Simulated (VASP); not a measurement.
Set up this calculation in VASP 6.6.1, as the native input.

```
Task                   : single point
Functional             : PBEsol
Dispersion             : D3(BJ)
Potentials or basis    : VASP PAW PBE potentials, release 64 (Zr_sv)
Cutoff                 : 400 eV
k mesh                 : 12 × 12 × 1
Occupations            : methfessel-paxton, width 0.1 eV
Spin                   : no spin polarisation
Dipole correction      : yes
Further INCAR settings : ALGO = Normal; EDIFF = 1e-06; NBANDS = 25; NELMDL = -8
```

The structure of Zr lies in POSCAR:

```
Zr
1.0
    3.1167683036      0.0000000000      0.0000000000
   -1.5583841518      2.6992005287      0.0000000000
    0.0000000000      0.0000000000     25.0491205147
Zr
3
Direct
    0.3333333333      0.6666666667      0.2794509291
    0.6666666667      0.3333333333      0.3762454105
    0.3333333333      0.6666666667      0.4790601144
```

These files were run (other wordings do the same):

INCAR

```
PREC = Accurate
ENCUT = 400
EDIFF = 1E-6
ISMEAR = 1
SIGMA = 0.1
LREAL = F
LASPH = T
NELM = 120
ALGO = Normal
ISIF = 2
LWAVE = F
LCHARG = T
LDIPOL = T
IDIPOL = 3
DIPOL = 0.5 0.5 0.378
GGA = PS
IVDW = 12
LELF = T
LVHAR = T
LVACPOTAV = T
NBANDS = 25
GGA_COMPAT = F
NELMDL = -8
```

KPOINTS

```
regular mesh
0
Gamma
  12 12 1
```

Potentials or basis: VASP PAW PBE potentials, release 64 (Zr_sv).

Run with:

```bash
$ cat potpaw_PBE.64/Zr_sv/POTCAR > POTCAR
$ mpirun -np 1 vasp_std > vasp.out
```

It gave:

The largest force is 0.456 eV/Å, the band gap on the k mesh is zero (bands 18 and 19 overlap by 0.99 eV) and the dispersion energy per atom is -0.391 eV.

Caveat: the PAW data sets were made with another functional, which shifts forces and pressure a little.

It took 2.3 min on 1 thread of Intel Xeon 8481C, with other jobs on the host, peak memory 0.27 GiB.
